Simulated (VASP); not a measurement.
# SiC (F-43m) in VASP: further runs

Runs on SiC. Level: PBE. Tasks: single point.

Program: VASP 6.6.1. These are calculated values, not measurements. Logs are shortened: lines on timing, memory, paths and dates and some standing lists are left out, and cuts for length are marked.

## 1. The cell of the first run

Symmetry: F-43m, No. 216, cubic system. Conventional cell: a = 3.822 Å, b = 3.822 Å, c = 3.822 Å, α = 90.00°, β = 90.00°, γ = 90.00°. Si (site symmetry -43m) has 4 C at 1.65 Å within 2.2 Å. C (site symmetry -43m) has 4 Si at 1.65 Å within 2.2 Å.

## 2. Single point, PBE

INCAR reads:

```
SYSTEM = SiC
PREC     = Accurate       ! precision mode
ENCUT    = 600            ! plane-wave cutoff, eV
EDIFF    = 1E-6           ! SCF threshold, eV
ISMEAR   = 0              ! smearing method
SIGMA    = 0.02           ! smearing width, eV
LREAL    = .FALSE.        ! projectors in reciprocal space
LASPH    = .TRUE.         ! aspherical terms in the spheres
NELM     = 120            ! most SCF steps
ALGO     = Normal         ! electronic algorithm
ISIF     = 2              ! what is computed and relaxed
LWAVE    = .FALSE.        ! write WAVECAR
LCHARG   = .TRUE.         ! write CHGCAR
GGA      = PE             ! functional
LELF     = .TRUE.         ! ELF
LVHAR    = .TRUE.       
NBANDS   = 11             ! bands
GGA_COMPAT= .FALSE.
```

KPOINTS reads:

```
regular mesh
0
G
  22 22 22
  0 0 0
```

POSCAR reads:

```
SiC
1.0
    0.0000000000      1.9110021030      1.9110021030
    1.9110021030      0.0000000000      1.9110021030
    1.9110021030      1.9110021030      0.0000000000
Si C
1 1
Direct
    0.0000000000      0.0000000000      0.0000000000
    0.2500000000      0.2500000000      0.2500000000
```

Potentials or basis: VASP PAW PBE potentials, release 64 (Si, C).

Launch:

```sh
cat potpaw_PBE.64/Si/POTCAR potpaw_PBE.64/C/POTCAR > POTCAR
mpirun -np 1 vasp_std > vasp.out
```

OUTCAR:

```text
SYSTEM = SiC
   PREC = Accurate
   ENCUT = 600
   EDIFF = 1E-6
   ISMEAR = 0
   LREAL = .FALSE.
   LASPH = .TRUE.
   NELM = 120
   ISIF = 2
   GGA = PE

 ion  position               nearest neighbor table
   1  0.000  0.000  0.000-   2 1.65   2 1.65   2 1.65   2 1.65
   2  0.250  0.250  0.250-   1 1.65   1 1.65   1 1.65   1 1.65

  LATTYP: Found a face centered cubic cell.
 ALAT       =     3.8220042060

  Lattice vectors:

 A1 = (   0.0000000000,   1.9110021030,   1.9110021030)
 A2 = (   1.9110021030,   0.0000000000,   1.9110021030)
 A3 = (   1.9110021030,   1.9110021030,   0.0000000000)

Analysis of symmetry for initial positions (statically):
=====================================================================
 Subroutine PRICEL returns:
 Original cell was already a primitive cell.

 Routine SETGRP: Setting up the symmetry group for a
 face centered cubic supercell.

 Subroutine GETGRP returns: Found 24 space group operations
 (whereof 24 operations were pure point group operations)
 out of a pool of 48 trial point group operations.

The static configuration has the point symmetry T_d .

Analysis of symmetry for dynamics (positions and initial velocities):
=====================================================================
 Subroutine PRICEL returns:
 Original cell was already a primitive cell.

 Routine SETGRP: Setting up the symmetry group for a
 face centered cubic supercell.

 Subroutine GETGRP returns: Found 24 space group operations
 (whereof 24 operations were pure point group operations)
 out of a pool of 48 trial point group operations.

The dynamic configuration has the point symmetry T_d .

 Subroutine INISYM returns: Found 24 space group operations
 (whereof 24 operations are pure point group operations),
 and found     1 'primitive' translations

----------------------------------------------------------------------------------------

                                     Primitive cell

  volume of cell :      13.9577

  direct lattice vectors                    reciprocal lattice vectors
     0.000000000  1.911002103  1.911002103    -0.261642831  0.261642831  0.261642831
     1.911002103  0.000000000  1.911002103     0.261642831 -0.261642831  0.261642831
     1.911002103  1.911002103  0.000000000     0.261642831  0.261642831 -0.261642831

  length of vectors
     2.702565092  2.702565092  2.702565092     0.453178676  0.453178676  0.453178676

  position of ions in fractional coordinates (direct lattice)
     0.000000000  0.000000000  0.000000000
     0.250000000  0.250000000  0.250000000

  ion indices of the primitive-cell ions
[... 85 lines left out ...]
   PSTRESS=    0.0 pullay stress
   NELECT =       8.0000    total number of electrons
   NUPDOWN=      -1.0000    fix difference up-down
   EMIN   =  10.00;   EMAX   =-10.00  energy-range for DOS
   EFERMI =   0.00;   METHOD = LEGACY
   ISMEAR =     0;   SIGMA  =   0.02  broadening in eV -4-tet -1-fermi 0-gaus
   EFERMI_NEDOS =   21; number of points for ismear=-14 and -15
   IALGO  =     38    algorithm
   IMIX   =      4    mixing-type and parameters
     AMIX     =   0.40;   BMIX     =  1.00
     AMIX_MAG =   1.60;   BMIX_MAG =  1.00
  volume/ion in A,a.u.               =       6.98        47.10
  Fermi-wavevector in a.u.,A,eV,Ry     =   1.359879  2.569799 25.160865  1.849271
  Thomas-Fermi vector in A             =   2.486589
   LORBIT       =      0    0 simple, 1 ext, 2 COOP (PROOUT), +10 PAW based schemes
   GGA     = PE    functional components
   LHFCALC =     F    Hartree Fock is set to
   AEXX    =    0.0000 exact exchange contribution
   IVDW    =     0    specifies the selected vdW correction
   LEPSILON=     F    determine dielectric tensor
   LRPA    =     F    only Hartree local field effects (RPA)
 non-spin polarized calculation
 Gauss-broadening in eV      SIGMA  =   0.02
  energy-cutoff  :      600.00
  volume of cell :       13.96
 maximum number of plane-waves:       489
 NGX is ok and might be reduce to    24

 number of electron       8.0000000 magnetization

 Free energy of the ion-electron system (eV)
  ---------------------------------------------------
  ext. energy  EPLUGINS =         0.00000000
  ---------------------------------------------------
  free energy    TOTEN  =       -12.08436072 eV

  energy without entropy =      -12.08436072  energy(sigma->0) =      -12.08436072

 E-fermi :  13.3444     XC(G=0): -13.1650

 val. band max:       13.1741955782   @ k =  -0.0455   0.0455   0.0000
 cond. band min:      14.0628766950   @ k =   0.5000   0.5000   0.0000
 fundamental gap:      0.8886811169
 Fermi energy:        13.3444454470

 k-point     1 :       0.0000    0.0000    0.0000
  band No.  band energies     occupation
      1      -5.6436      2.00000
      2      13.1647      2.00000
      3      13.1647      2.00000
      4      13.1647      2.00000
      5      23.8485      0.00000
      6      23.8485      0.00000
      7      23.8485      0.00000
      8      24.2471      0.00000
      9      30.3038      0.00000
     10      30.3038      0.00000
     11      34.0779      0.00000
[... 309 lines left out ...]
 k-point    24 :      -0.4545    0.0455    0.0000
  band No.  band energies     occupation
      1      -0.5014      2.00000
      2       2.4431      2.00000
      3      11.8527      2.00000
      4      12.0871      2.00000
      5      21.7354      0.00000
      6      22.3251      0.00000
      7      22.8651      0.00000
      8      26.0169      0.00000
      9      34.1265      0.00000
     10      34.4154      0.00000
     11      35.7918      0.00000

 [... further k-points ...]

------------------------ aborting loop because EDIFF is reached ----------------------------------------

  FORCE on cell =-STRESS in cart. coord.  units (eV):
  Direction    XX          YY          ZZ          XY          YZ          ZX
  --------------------------------------------------------------------------------------
  -------------------------------------------------------------------------------------
  Total       16.2826901     16.2826901     16.2826901     -0.0000000     -0.0000000      0.0000000
  in kB     1869.0600299   1869.0600299   1869.0600299     -0.0000000     -0.0000000      0.0000000
  external PRESSURE =    1869.0600299 kB  Pullay stress =       0.0000000 kB

 VOLUME and BASIS-vectors are now :
 -----------------------------------------------------------------------------
  energy-cutoff  :      600.00
  volume of cell :       13.96
      direct lattice vectors                 reciprocal lattice vectors
     0.000000000  1.911002103  1.911002103    -0.261642831  0.261642831  0.261642831
     1.911002103  0.000000000  1.911002103     0.261642831 -0.261642831  0.261642831
     1.911002103  1.911002103  0.000000000     0.261642831  0.261642831 -0.261642831

 POSITION                                       TOTAL-FORCE (eV/Angst)
 -----------------------------------------------------------------------------------
      0.00000      0.00000      0.00000        -0.000000     -0.000000     -0.000000
      0.95550      0.95550      0.95550         0.000000      0.000000      0.000000
 -----------------------------------------------------------------------------------
    total drift:                               -0.000000     -0.000000     -0.000000

  FREE ENERGIE OF THE ION-ELECTRON SYSTEM (eV)
  ---------------------------------------------------
  free  energy   TOTEN  =       -12.0843607206 eV

  energy  without entropy=      -12.0843607206  energy(sigma->0) =      -12.08436072
```

OSZICAR:

```text
N       E                     dE             d eps       ncg     rms          rms(c)
DAV:   1     0.728431999038E+01    0.72843E+01   -0.47618E+03  7787   0.724E+02
DAV:   2    -0.148572416787E+02   -0.22142E+02   -0.20917E+02  8774   0.129E+02
DAV:   3    -0.153606490336E+02   -0.50341E+00   -0.50254E+00  8832   0.153E+01
DAV:   4    -0.153617705319E+02   -0.11215E-02   -0.11215E-02  8133   0.929E-01
DAV:   5    -0.153617734223E+02   -0.28904E-05   -0.28904E-05  8879   0.437E-02    0.144E+01
DAV:   6    -0.123505252971E+02    0.30112E+01   -0.73465E+00  7822   0.143E+01    0.685E+00
DAV:   7    -0.120953470822E+02    0.25518E+00   -0.11191E+00  8452   0.613E+00    0.271E+00
DAV:   8    -0.120841807616E+02    0.11166E-01   -0.24551E-02  8065   0.115E+00    0.209E-01
DAV:   9    -0.120843062028E+02   -0.12544E-03   -0.62636E-04  8840   0.181E-01    0.142E-01
DAV:  10    -0.120843598815E+02   -0.53679E-04   -0.77175E-05  8011   0.653E-02    0.235E-02
DAV:  11    -0.120843607206E+02   -0.83904E-06   -0.59501E-06  8611   0.158E-02
   1 F= -.12084361E+02 E0= -.12084361E+02  d E =-.524725E-36
```

Run time: 40 s. Hardware: 1 thread of Intel Xeon 8481C, shared host; peak memory 0.18 GiB.

Results:

* Free energy: -12.0844 eV
* Pressure: 186.9 GPa
* Band gap on the k mesh: 0.89 eV (least direct gap 4.79 eV)

Caveat: the cell stands under pressure. A k mesh can miss the band edges.

## 3. Single point, PBE

This run uses another cell than the first one, of 10.50 Å³/atom.

INCAR reads:

```
SYSTEM = SiC
PREC = Accurate ; ENCUT = 600
EDIFF = 1E-6 ; ISMEAR = 0
SIGMA = 0.02 ; LREAL = .False.
LASPH = .True. ; NELM = 120
ALGO = Normal ; ISIF = 2
LWAVE = .False. ; LCHARG = .False.
GGA = PE ; NBANDS = 11
GGA_COMPAT = .False.
```

KPOINTS reads:

```
Automatic mesh
0
Gamma
  22 22 22
  0 0 0
```

POSCAR reads:

```
SiC
1.0
    0.0000000000      2.1898182033      2.1898182033
    2.1898182033      0.0000000000      2.1898182033
    2.1898182033      2.1898182033      0.0000000000
Si C
1 1
Direct
    0.0000000000      0.0000000000      0.0000000000
    0.2500000000      0.2500000000      0.2500000000
```

Potentials or basis: VASP PAW PBE potentials, release 64 (Si, C).

Launch:

```sh
cat potpaw_PBE.64/Si/POTCAR potpaw_PBE.64/C/POTCAR > POTCAR
mpirun -np 1 vasp_std > vasp.out
```

Wall time 3 min (1 thread of Intel Xeon 8481C, shared host); peak memory 0.22 GiB.

It converged, with:

```yaml
Free_energy: -15.0623 eV
Pressure: -0.2 GPa
Band_gap_on_the_k_mesh: 1.37 eV (least direct gap 4.53 eV)
```

Levels at points of the mesh, in eV from the valence-band top:
| k point | band 1 | band 2 | band 3 | band 4 | band 5 | band 6 | band 7 | band 8 | band 9 |
| --- | --- | --- | --- | --- | --- | --- | --- | --- | --- |
| (0.00, 0.00, 0.00) | -15.29 | 0.00 | 0.00 | 0.00 | 6.06 | 7.21 | 7.21 | 7.21 | 14.42 |
| (0.50, 0.00, 0.00) | -11.78 | -8.45 | -1.05 | -1.05 | 5.30 | 7.17 | 7.17 | 9.97 | 16.02 |
| (0.50, 0.50, 0.00) | -10.34 | -7.75 | -3.16 | -3.16 | 1.37 | 4.27 | 13.86 | 13.86 | 14.59 |

A k mesh can miss the band edges.

## 4. Single point, PBE

This run uses another cell than the first one, of 9.38 Å³/atom.

INCAR reads:

```
SYSTEM = SiC
PREC = Accurate
ENCUT = 600
EDIFF = 1E-6
ISMEAR = 0
SIGMA = 0.02
LREAL = .FALSE.
LASPH = .TRUE.
NELM = 120
ALGO = Normal
ISIF = 2
LWAVE = .FALSE.
LCHARG = .TRUE.
GGA = PE
LELF = .TRUE.
LVHAR = .TRUE.
NBANDS = 11
GGA_COMPAT = .FALSE.
```

KPOINTS reads:

```
Automatic mesh
0
G
  22 22 22
  0 0 0
```

POSCAR reads:

```
SiC
1.0
    0.0000000000      2.1087122013      2.1087122013
    2.1087122013      0.0000000000      2.1087122013
    2.1087122013      2.1087122013      0.0000000000
Si C
1 1
Direct
    0.0000000000      0.0000000000      0.0000000000
    0.2500000000      0.2500000000      0.2500000000
```

Launch:

```sh
cat potpaw_PBE.64/Si/POTCAR potpaw_PBE.64/C/POTCAR > POTCAR
mpirun -np 1 vasp_std > vasp.out
```

It took 43 s on 1 thread of Intel Xeon 8481C, shared host; peak memory 0.2 GiB.

It converged, with:

```
Free energy            : -14.8710 eV
Pressure               : 29.7 GPa
Band gap on the k mesh : 1.26 eV (least direct gap 4.63 eV)
```

Levels at points of the mesh, in eV from the valence-band top:
| k point | band 1 | band 2 | band 3 | band 4 | band 5 | band 6 | band 7 | band 8 | band 9 |
| --- | --- | --- | --- | --- | --- | --- | --- | --- | --- |
| (0.00, 0.00, 0.00) | -16.20 | 0.00 | 0.00 | 0.00 | 7.40 | 8.03 | 8.03 | 8.03 | 15.10 |
| (0.50, 0.00, 0.00) | -12.25 | -9.09 | -1.07 | -1.07 | 6.35 | 7.64 | 7.64 | 10.61 | 17.46 |
| (0.50, 0.50, 0.00) | -10.70 | -8.12 | -3.37 | -3.37 | 1.26 | 4.68 | 15.21 | 15.21 | 16.17 |

Caveat: the cell stands under pressure. A k mesh can miss the band edges.

## 5. Single point, PBE

This run uses another cell than the first one, of 8.36 Å³/atom.

INCAR reads:

```
  PREC = Accurate
  ENCUT = 600
  EDIFF = 1E-6
  ISMEAR = 0
  SIGMA = 0.02
  LREAL = False
  LASPH = True
  NELM = 120
  ALGO = Normal
  ISIF = 2
  LWAVE = False
  LCHARG = False
  GGA = PE
  NBANDS = 11
  GGA_COMPAT = False
```

KPOINTS reads:

```
regular mesh
0
Gamma
  22 22 22
```

POSCAR reads:

```
SiC
1.0
    0.0000000000      2.0296549707      2.0296549707
    2.0296549707      0.0000000000      2.0296549707
    2.0296549707      2.0296549707      0.0000000000
Si C
1 1
Direct
    0.0000000000      0.0000000000      0.0000000000
    0.2500000000      0.2500000000      0.2500000000
```

Launch:

```sh
cat potpaw_PBE.64/Si/POTCAR potpaw_PBE.64/C/POTCAR > POTCAR
mpirun -np 1 vasp_std > vasp.out
```

Run time: 33 s. Hardware: 1 thread of Intel Xeon 8481C, shared host; peak memory 0.19 GiB.

It converged, with:

| Item | Value |
| --- | --- |
| Free energy | -14.2304 eV |
| Pressure | 74.6 GPa |
| Band gap on the k mesh | 1.13 eV (least direct gap 4.72 eV) |

Levels at points of the mesh, in eV from the valence-band top:
```
           k point  band 2  band 3  band 4  band 5  band 6  band 7
(0.00, 0.00, 0.00)    0.00    0.00    0.00    8.79    8.97    8.97
(0.50, 0.00, 0.00)   -9.79   -1.08   -1.08    7.48    8.14    8.14
(0.50, 0.50, 0.00)   -8.54   -3.59   -3.59    1.13    5.15   16.65
```

Caveat: the cell stands under pressure.

## 6. Single point, PBE

This run uses another cell than the first one, of 6.50 Å³/atom.

INCAR reads:

```
SYSTEM = SiC
PREC = Accurate
ENCUT = 600
EDIFF = 1E-6
ISMEAR = 0
SIGMA = 0.02
LREAL = .FALSE.
LASPH = .TRUE.
NELM = 120
ALGO = Normal
ISIF = 2
LWAVE = .FALSE.
LCHARG = .FALSE.
GGA = PE
NBANDS = 11
GGA_COMPAT = .FALSE.
```

KPOINTS reads:

```
regular mesh
0
G
  22 22 22
  0 0 0
```

POSCAR reads:

```
SiC
1.0
    0.0000000000      1.8663988639      1.8663988639
    1.8663988639      0.0000000000      1.8663988639
    1.8663988639      1.8663988639      0.0000000000
Si C
1 1
Direct
    0.0000000000      0.0000000000      0.0000000000
    0.2500000000      0.2500000000      0.2500000000
```

Potentials or basis: VASP PAW PBE potentials, release 64 (Si, C).

Launch:

```sh
cat potpaw_PBE.64/Si/POTCAR potpaw_PBE.64/C/POTCAR > POTCAR
mpirun -np 1 vasp_std > vasp.out
```

OUTCAR:

```text
SYSTEM = SiC
   PREC = Accurate
   ENCUT = 600
   EDIFF = 1E-6
   ISMEAR = 0
   LREAL = .FALSE.
   LASPH = .TRUE.
   NELM = 120
   ISIF = 2
   GGA = PE

 ion  position               nearest neighbor table
   1  0.000  0.000  0.000-   2 1.62   2 1.62   2 1.62   2 1.62
   2  0.250  0.250  0.250-   1 1.62   1 1.62   1 1.62   1 1.62

  LATTYP: Found a face centered cubic cell.
 ALAT       =     3.7327977278

  Lattice vectors:

 A1 = (   0.0000000000,   1.8663988639,   1.8663988639)
[... 522 lines left out ...]

------------------------ aborting loop because EDIFF is reached ----------------------------------------

  FORCE on cell =-STRESS in cart. coord.  units (eV):
  Direction    XX          YY          ZZ          XY          YZ          ZX
  --------------------------------------------------------------------------------------
  -------------------------------------------------------------------------------------
  Total       20.2372310     20.2372310     20.2372310      0.0000000     -0.0000000      0.0000000
  in kB     2493.5512064   2493.5512064   2493.5512064      0.0000000     -0.0000000      0.0000000
  external PRESSURE =    2493.5512064 kB  Pullay stress =       0.0000000 kB

 VOLUME and BASIS-vectors are now :
 -----------------------------------------------------------------------------
  energy-cutoff  :      600.00
  volume of cell :       13.00
      direct lattice vectors                 reciprocal lattice vectors
     0.000000000  1.866398864  1.866398864    -0.267895577  0.267895577  0.267895577
     1.866398864  0.000000000  1.866398864     0.267895577 -0.267895577  0.267895577
     1.866398864  1.866398864  0.000000000     0.267895577  0.267895577 -0.267895577

 POSITION                                       TOTAL-FORCE (eV/Angst)
 -----------------------------------------------------------------------------------
      0.00000      0.00000      0.00000         0.000000      0.000000      0.000000
      0.93320      0.93320      0.93320        -0.000000     -0.000000     -0.000000
 -----------------------------------------------------------------------------------
    total drift:                               -0.000000     -0.000000     -0.000000

  FREE ENERGIE OF THE ION-ELECTRON SYSTEM (eV)
  ---------------------------------------------------
  free  energy   TOTEN  =       -10.7906829398 eV

  energy  without entropy=      -10.7906829398  energy(sigma->0) =      -10.79068294
```

It took 38 s on 1 thread of Intel Xeon 8481C, shared host; peak memory 0.18 GiB.

What came out:

| Item | Value |
| --- | --- |
| Free energy | -10.7907 eV |
| Pressure | 249.4 GPa |
| Band gap on the k mesh | 0.78 eV (least direct gap 4.80 eV) |

Levels at points of the mesh, in eV from the valence-band top:
```
           k point  band 1  band 2  band 3  band 4  band 5  band 6  band 7  band 8  band 9
(0.00, 0.00, 0.00)  -19.51   -0.03   -0.03   -0.03   11.42   11.42   11.42   12.00   17.66
(0.50, 0.00, 0.00)  -13.85  -11.51   -1.07   -1.07    9.38    9.38   10.17   12.78   22.73
(0.50, 0.50, 0.00)  -11.88   -9.67   -4.03   -4.03    0.78    6.40   20.05   20.05   22.57
```

Caveat: the cell stands under pressure; semilocal functionals underestimate gaps, and a narrow one can read as zero.

## 7. The runs side by side

```csv
cell,gap on the mesh (eV),pressure (GPa)
"a = 2.703 Å, angles 60.0°, 2 atoms",0.89,186.9
"a = 3.097 Å, angles 60.0°, 2 atoms",1.37,-0.2
"a = 2.982 Å, angles 60.0°, 2 atoms",1.26,29.7
"a = 2.870 Å, angles 60.0°, 2 atoms",1.13,74.6
"a = 2.639 Å, angles 60.0°, 2 atoms",0.78,249.4
```

Alike in all rows: task single point; level PBE; potentials or basis VASP PAW PBE potentials, release 64 (Si, C); no spin polarisation; k mesh 22 × 22 × 22; cutoff (eV) 600; smearing gaussian 0.02 eV.

Caveats: the cell stands under pressure (at least some runs); semilocal functionals underestimate gaps, and a narrow one can read as zero (at least some runs).

Absolute energies hang on the potentials; compare differences alone.
